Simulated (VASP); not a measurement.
# MoS2 (R3m) in VASP: a series of runs

The runs below take MoS2 through single point, with PBEsol.

Program: VASP 6.6.1. These are calculated values, not measurements. Logs are shortened: lines on timing, memory, paths and dates and some standing lists are left out, and cuts for length are marked.

## (1) The cell of the first run

It takes space group R3m (No. 160, trigonal). Conventional cell: a = 3.163 Å, b = 3.163 Å, c = 17.819 Å, α = 90.00°, β = 90.00°, γ = 120.00°. Within 3.2 Å of Mo (site symmetry 3m) lie 6 S at 2.34 Å and 6 Mo at 3.16 Å. S (site symmetry 3m) has 3 Mo at 2.34 Å and 7 S at 2.91 to 3.16 Å within 3.2 Å. Within 3.2 Å of S (site symmetry 3m) lie 3 Mo at 2.34 Å and 7 S at 2.91 to 3.16 Å.

## (2) Single point, PBEsol (zz strain of -3 %)

The input, INCAR:

```
SYSTEM = MoS2
  PREC = Accurate
  ENCUT = 520
  EDIFF = 1E-6
  ISMEAR = -1
  SIGMA = 0.05
  LREAL = .False.
  LASPH = .True.
  NELM = 60
  ALGO = Normal
  ISIF = 2
  LWAVE = .False.
  LCHARG = .False.
  GGA = PS
  NBANDS = 20
```

The input, KPOINTS:

```
Automatic mesh
0
Gamma
  13 13 13
  0 0 0
```

The input, POSCAR:

```
MoS2
1.0
    1.5815003568      0.9130796567      5.9396301000
   -1.5815003568      0.9130796567      5.9396301000
    0.0000000000     -1.8261593134      5.9396301000
Mo S
1 2
Direct
    0.0000000000      0.0000000000      0.0000000000
    0.7484000000      0.7484000000      0.7484000000
    0.5849000000      0.5849000000      0.5849000000
```

Potentials or basis: VASP PAW PBE potentials, release 64 (Mo_sv, S).

Started as:

```bash
> cat potpaw_PBE.64/Mo_sv/POTCAR potpaw_PBE.64/S/POTCAR > POTCAR
> mpirun -np 1 vasp_std > vasp.out
```

OUTCAR:

```text
SYSTEM = MoS2
   PREC = Accurate
   ENCUT = 520
   EDIFF = 1E-6
   ISMEAR = -1
   LREAL = .False.
   LASPH = .True.
   NELM = 60
   ISIF = 2
   GGA = PS

 ion  position               nearest neighbor table
   1  0.000  0.000  0.000-   2 2.34   2 2.34   2 2.34   3 2.34   3 2.34   3 2.34
   2  0.748  0.748  0.748-   1 2.34   1 2.34   1 2.34
   3  0.585  0.585  0.585-   1 2.34   1 2.34   1 2.34

  LATTYP: Found a trigonal (rhomboedric) cell.
 ALAT       =     6.2140215290
 COS(alpha) =     0.8704542777

  Lattice vectors:

 A1 = (   1.5815003568,   0.9130796567,   5.9396301000)
 A2 = (  -1.5815003568,   0.9130796567,   5.9396301000)
 A3 = (   0.0000000000,  -1.8261593134,   5.9396301000)

Analysis of symmetry for initial positions (statically):
=====================================================================
 Subroutine PRICEL returns:
 Original cell was already a primitive cell.

 Routine SETGRP: Setting up the symmetry group for a
 trigonal (rhombohedral) supercell.

 Subroutine GETGRP returns: Found  6 space group operations
 (whereof  6 operations were pure point group operations)
 out of a pool of 12 trial point group operations.

The static configuration has the point symmetry C_3v.

Analysis of symmetry for dynamics (positions and initial velocities):
=====================================================================
 Subroutine PRICEL returns:
 Original cell was already a primitive cell.

 Routine SETGRP: Setting up the symmetry group for a
 trigonal (rhombohedral) supercell.

 Subroutine GETGRP returns: Found  6 space group operations
 (whereof  6 operations were pure point group operations)
 out of a pool of 12 trial point group operations.

The dynamic configuration has the point symmetry C_3v.

 Subroutine INISYM returns: Found  6 space group operations
 (whereof  6 operations are pure point group operations),
 and found     1 'primitive' translations

----------------------------------------------------------------------------------------

                                     Primitive cell

  volume of cell :      51.4622

  direct lattice vectors                    reciprocal lattice vectors
     1.581500357  0.913079657  5.939630100     0.316155477  0.182532450  0.056120218
    -1.581500357  0.913079657  5.939630100    -0.316155477  0.182532450  0.056120218
     0.000000000 -1.826159313  5.939630100     0.000000000 -0.365064900  0.056120218

  length of vectors
     6.214021529  6.214021529  6.214021529     0.369353299  0.369353299  0.369353299

  position of ions in fractional coordinates (direct lattice)
     0.000000000  0.000000000  0.000000000
     0.748400000  0.748400000  0.748400000
     0.584900000  0.584900000  0.584900000

  ion indices of the primitive-cell ions
   primitive index   ion index
                 1           1
                 2           2
                 3           3

----------------------------------------------------------------------------------------

 KPOINTS: Automatic mesh

Automatic generation of k-mesh.
 Grid dimensions read from file:
 generate k-points for:   13   13   13

 Generating k-lattice:

  Cartesian coordinates                     Fractional coordinates (reciprocal lattice)
     0.024319652  0.014040958  0.004316940     0.076923077  0.000000000  0.000000000
    -0.024319652  0.014040958  0.004316940     0.000000000  0.076923077  0.000000000
     0.000000000 -0.028081915  0.004316940     0.000000000  0.000000000  0.076923077

  Length of vectors
     0.028411792  0.028411792  0.028411792

  Shift w.r.t. Gamma in fractional coordinates (k-lattice)
     0.000000000  0.000000000  0.000000000

 Subroutine IBZKPT returns following result:
 ===========================================

 Found    231 irreducible k-points:

 Following reciprocal coordinates:
            Coordinates               Weight
  0.000000  0.000000  0.000000      1.000000
  0.076923 -0.000000  0.000000      6.000000
  0.153846  0.000000  0.000000      6.000000
  0.230769  0.000000  0.000000      6.000000
  0.307692  0.000000  0.000000      6.000000
  0.384615  0.000000  0.000000      6.000000
[... 16 lines left out ...]
  0.384615  0.153846  0.000000     12.000000
  0.461538  0.153846 -0.000000     12.000000
 [... further k-points ...]
   k-points           NKPTS =    231   k-points in BZ     NKDIM =    231   number of bands    NBANDS=     20
   number of dos      NEDOS =    301   number of ions     NIONS =      3
   total plane-waves  NPLWV = 110592
   dimension x,y,z NGX =    48 NGY =   48 NGZ =   48
   dimension x,y,z NGXF=    96 NGYF=   96 NGZF=   96
   ions per type =               1   2
   NGX,Y,Z   is equivalent  to a cutoff of  12.84, 12.84, 12.84 a.u.
   NGXF,Y,Z  is equivalent  to a cutoff of  25.68, 25.68, 25.68 a.u.
 SYSTEM =  MoS2
   PREC   = accura    normal or accurate (medium, high low for compatibility)
   ISTART =      0    job   : 0-new  1-cont  2-samecut
   ICHARG =      2    charge: 1-file 2-atom 10-const
   ISPIN  =      1    spin polarized calculation?
   LNONCOLLINEAR =      F non collinear calculations
   LSORBIT =      F    spin-orbit coupling
   LASPH  =      T    aspherical Exc in radial PAW
   ENCUT  =  520.0 eV  38.22 Ry    6.18 a.u.  11.55 11.55 11.55*2*pi/ulx,y,z
   NELM   =     60;   NELMIN=  2; NELMDL= -5     # of ELM steps
   EDIFF  = 0.1E-05   stopping-criterion for ELM
   LREAL  =      F    real-space projection
   EDIFFG = 0.1E-04   stopping-criterion for IOM
   NSW    =      0    number of steps for IOM
   IBRION =     -1    ionic relax: 0-MD 1-quasi-New 2-CG
   NFREE  =      0    steps in history (QN), initial steepest desc. (CG)
   ISIF   =      2    stress and relaxation
   ISYM   =      2    0-nonsym 1-usesym 2-fastsym
   POTIM  = 0.5000    time-step for ionic-motion
   TEBEG  =    0.0;   TEEND  =   0.0 temperature during run
   PSTRESS=    0.0 pullay stress
   NELECT =      26.0000    total number of electrons
   NUPDOWN=      -1.0000    fix difference up-down
   EMIN   =  10.00;   EMAX   =-10.00  energy-range for DOS
   EFERMI =   0.00;   METHOD = LEGACY
   ISMEAR =    -1;   SIGMA  =   0.05  broadening in eV -4-tet -1-fermi 0-gaus
   EFERMI_NEDOS =   21; number of points for ismear=-14 and -15
   IALGO  =     38    algorithm
   IMIX   =      4    mixing-type and parameters
     AMIX     =   0.40;   BMIX     =  1.00
     AMIX_MAG =   1.60;   BMIX_MAG =  1.00
  volume/ion in A,a.u.               =      17.15       115.76
  Fermi-wavevector in a.u.,A,eV,Ry     =   1.303876  2.463969 23.131177  1.700094
  Thomas-Fermi vector in A             =   2.434849
   LORBIT       =      0    0 simple, 1 ext, 2 COOP (PROOUT), +10 PAW based schemes
   GGA     = PS    functional components
   LHFCALC =     F    Hartree Fock is set to
   AEXX    =    0.0000 exact exchange contribution
   IVDW    =     0    specifies the selected vdW correction
   LEPSILON=     F    determine dielectric tensor
   LRPA    =     F    only Hartree local field effects (RPA)
 non-spin polarized calculation
  energy-cutoff  :      520.00
  volume of cell :       51.46
 maximum number of plane-waves:      1407
   NGX = 23   NGY = 23   NGZ = 23

 number of electron      25.9999999 magnetization

 Free energy of the ion-electron system (eV)
  ---------------------------------------------------
  ext. energy  EPLUGINS =         0.00000000
  ---------------------------------------------------
  free energy    TOTEN  =       -23.25670536 eV

  energy without entropy =      -23.25647279  energy(sigma->0) =      -23.25658908

 E-fermi :   8.4671     XC(G=0): -11.1345

 val. band max:        8.3910452565   @ k =   0.4615   0.4615   0.4615
 cond. band min:       8.7070710326   @ k =  -0.3077   0.3077   0.0000
 fundamental gap:      0.3160257761
 Fermi energy:         8.4671188977

 k-point     1 :       0.0000    0.0000    0.0000
  band No.  band energies     occupation
      1     -53.4597      2.00000
      2     -27.6881      2.00000
      3     -27.4795      2.00000
      4     -27.4795      2.00000
      5      -7.4308      2.00000
      6      -5.3114      2.00000
[... 12 lines left out ...]
     19      16.0732      0.00000
     20      16.6034      0.00000

 k-point     2 :       0.0769   -0.0000    0.0000
  band No.  band energies     occupation
      1     -53.4572      2.00000
      2     -27.6829      2.00000
      3     -27.5053      2.00000
      4     -27.4853      2.00000
      5      -7.3346      2.00000
      6      -5.2935      2.00000
[... 12 lines left out ...]
     19      16.4530      0.00000
     20      16.6894      0.00000

 k-point     3 :       0.1538    0.0000    0.0000
  band No.  band energies     occupation
      1     -53.4502      2.00000
      2     -27.6686      2.00000
      3     -27.5763      2.00000
      4     -27.5011      2.00000
      5      -7.0594      2.00000
      6      -5.2417      2.00000
[... 12 lines left out ...]
     19      16.6178      0.00000
     20      17.1436      0.00000

 k-point     4 :       0.2308    0.0000    0.0000
  band No.  band energies     occupation
      1     -53.4404      2.00000
      2     -27.6749      2.00000
      3     -27.6483      2.00000
      4     -27.5234      2.00000
      5      -6.6455      2.00000
      6      -5.1633      2.00000
[... 12 lines left out ...]
     19      16.4034      0.00000
     20      17.0397      0.00000

 k-point     5 :       0.3077    0.0000    0.0000
  band No.  band energies     occupation
      1     -53.4299      2.00000
      2     -27.7779      2.00000
      3     -27.6267      2.00000
      4     -27.5470      2.00000
      5      -6.1624      2.00000
      6      -5.0726      2.00000
[... 12 lines left out ...]
     19      15.6592      0.00000
     20      16.3104      0.00000
[... 353 lines left out ...]
      6      -5.2325      2.00000
[... 12 lines left out ...]
     19      16.7464      0.00000
     20      16.8759      0.00000

 k-point    22 :       0.3077    0.1538    0.0000
  band No.  band energies     occupation
      1     -53.4353      2.00000
      2     -27.7097      2.00000
      3     -27.6379      2.00000
      4     -27.5506      2.00000
      5      -6.3930      2.00000
      6      -5.1594      2.00000
[... 12 lines left out ...]
     19      16.5932      0.00000
     20      16.9713      0.00000

 k-point    23 :       0.3846    0.1538    0.0000
  band No.  band energies     occupation
      1     -53.4261      2.00000
      2     -27.7857      2.00000
      3     -27.6187      2.00000
      4     -27.5867      2.00000
      5      -5.9464      2.00000
      6      -5.0641      2.00000
[... 12 lines left out ...]
     19      16.1169      0.00000
     20      16.8052      0.00000

 k-point    24 :       0.4615    0.1538   -0.0000
  band No.  band energies     occupation
      1     -53.4184      2.00000
      2     -27.8470      2.00000
      3     -27.6175      2.00000
      4     -27.6028      2.00000
      5      -5.5415      2.00000
      6      -4.9696      2.00000
[... 12 lines left out ...]
     19      15.9862      0.00000
     20      16.6372      0.00000

 [... further k-points ...]
[... 5 lines left out ...]
  --------------------------------------------------------------------------------------
  -------------------------------------------------------------------------------------
  Total        1.7622661      1.7622661      6.1134674      0.0000000      0.0000000      0.0000000
  in kB       54.8647576     54.8647576    190.3310189      0.0000000      0.0000000      0.0000000
  external PRESSURE =     100.0201781 kB  Pullay stress =       0.0000000 kB

 VOLUME and BASIS-vectors are now :
 -----------------------------------------------------------------------------
  energy-cutoff  :      520.00
  volume of cell :       51.46
      direct lattice vectors                 reciprocal lattice vectors
     1.581500357  0.913079657  5.939630100     0.316155477  0.182532450  0.056120218
    -1.581500357  0.913079657  5.939630100    -0.316155477  0.182532450  0.056120218
     0.000000000 -1.826159313  5.939630100     0.000000000 -0.365064900  0.056120218

 POSITION                                       TOTAL-FORCE (eV/Angst)
 -----------------------------------------------------------------------------------
      0.00000      0.00000      0.00000         0.000000      0.000000     -0.004531
      0.00000      0.00000     13.33566         0.000000     -0.000000      2.030738
      0.00000      0.00000     10.42227         0.000000      0.000000     -2.026208
 -----------------------------------------------------------------------------------
    total drift:                                0.000000      0.000000      0.000013

  FREE ENERGIE OF THE ION-ELECTRON SYSTEM (eV)
  ---------------------------------------------------
  free  energy   TOTEN  =       -23.2567053588 eV

  energy  without entropy=      -23.2564727937  energy(sigma->0) =      -23.25658908
```

Run time: 6.8 min. Hardware: 1 thread of AMD EPYC 9R45 (Zen 5), shared host; peak memory 0.44 GiB.

Results:

* Free energy: -23.2567 eV
* Pressure: 10.0 GPa
* Largest force: 2.031 eV/Å
* Band gap on the k mesh: 0.32 eV (least direct gap 1.74 eV)

Forces on the atoms (eV/Å):
```
Mo   0.000  0.000 -0.005
S    0.000  0.000  2.031
S    0.000  0.000 -2.026
```

Stress tensor (GPa, compression positive):
```
 5.49  0.00  0.00
 0.00  5.49  0.00
 0.00  0.00 19.03
```

Caveat: the cell differs from its parent crystal (zz strain of -3 %); the stress differs along the axes, from 5 to 19 GPa; the PAW data sets were made with another functional, which shifts forces and pressure a little.

(Continued in part 2 of 2.)
